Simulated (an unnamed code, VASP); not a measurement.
**Ge in VASP and in the unnamed code**

```
Ge
1.0
     7.74903    0.00000    0.00000
     0.00000    3.58571    0.00000
     0.00000    0.00000    4.50178
Ge
8
Direct
  0.15428 0.25000 0.53118
  0.34572 0.75000 0.03118
  0.65428 0.25000 0.96882
  0.84572 0.75000 0.46882
  0.05650 0.75000 0.84995
  0.44350 0.25000 0.34995
  0.55650 0.75000 0.65005
  0.94350 0.25000 0.15005
```

Alike in both runs: task single point; functional PBE; k mesh 2 × 6 × 4; occupations gaussian, width 0.1 eV; no spin polarisation.

|  | VASP | unnamed code |
| --- | --- | --- |
| version | VASP 6.6.1 | unnamed code |
| potentials or method | VASP PAW PBE potentials, release 64 (Ge_d) | scalar-relativistic, plane waves, PAW |
| plane-wave cutoff (eV) | 520 | 420 |
| valence electrons in the cell | 112 | 112 |

The unnamed code gave:

| Item | Value |
| --- | --- |
| gap on the k mesh at the Fermi level (eV) | none |
| rms of the force components (eV/Å) | 0.489 |

Problem. Estimate VASP's values.

Solution. gap on the k mesh at the Fermi level (eV): none; rms of the force components (eV/Å): 0.492.

Atom by atom the forces differ by 0.002 eV/Å (rms over components). A gap of «none» marks a metal or a gap that the smearing closes.

The k mesh is coarse, so the values compare programs but aren't converged.

Run times:

|  | VASP | unnamed code |
| --- | --- | --- |
| wall time | not given | 11 s |
| run on | 1 core | 1 thread |
| processor | Intel Xeon 8259CL | Intel Xeon Platinum 8488C (Sapphire Rapids) |
| launch command | `mpirun -np 1 vasp_std > vasp.out` | `dft run input.yaml --threads 1 --pin off --max-ram 2560MiB --backend cpu --events-out ev --progress --plain --runs-dir out` |

Each time is that of a single run on a shared host, so it is rough. A time includes anything else that the run computed. The unnamed code was a development build. These times show the scale of the cost.
